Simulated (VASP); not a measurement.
Here is a VASP 6.6.1 calculation.

File INCAR:

```
SYSTEM = CdS
ALGO = Normal ; EDIFF = 1E-7
EDIFFG = -0.002 ; ENCUT = 450
GGA = PE ; GGA_COMPAT = .False.
IBRION = 2 ; ISIF = 2
ISMEAR = 0 ; LASPH = .True.
LCHARG = .False. ; LREAL = .False.
LWAVE = .False. ; NELM = 120
NELMIN = 4 ; NSW = 60
PREC = Accurate ; SIGMA = 0.02
```

KPOINTS

```
k-points
0
Gamma
  8 8 8
  0 0 0
```

Contents of POSCAR:

```
CdS
1.0
    0.0000000000      2.9337503887      3.0051297508
    2.9337503887      0.0000000000      3.0051297508
    2.9337503887      2.9337503887      0.0000000000
Cd S
1 1
Direct
    0.0000000000      0.0000000000      0.0000000000
    0.2500000000      0.2500000000      0.2500000000
```

Potentials or basis: VASP PAW PBE potentials, release 64 (Cd, S).

Command:

```sh
$ cat potpaw_PBE.64/Cd/POTCAR potpaw_PBE.64/S/POTCAR > POTCAR
$ mpirun -np 1 vasp_std > vasp.out
```

Task: What does it give for the band gap on the k mesh?

Result: 1.03 eV.

Stress tensor (GPa, compression positive):
```
0.64 0.00 0.00
0.00 0.64 0.00
0.00 0.00 0.16
```

Caveat: the cell differs from its parent crystal (strained cell).

The PBE relaxation behind this (2 atoms in its input) took 45 s (wall time) on one MPI rank of virtual AMD Turin. The host was shared with other jobs.
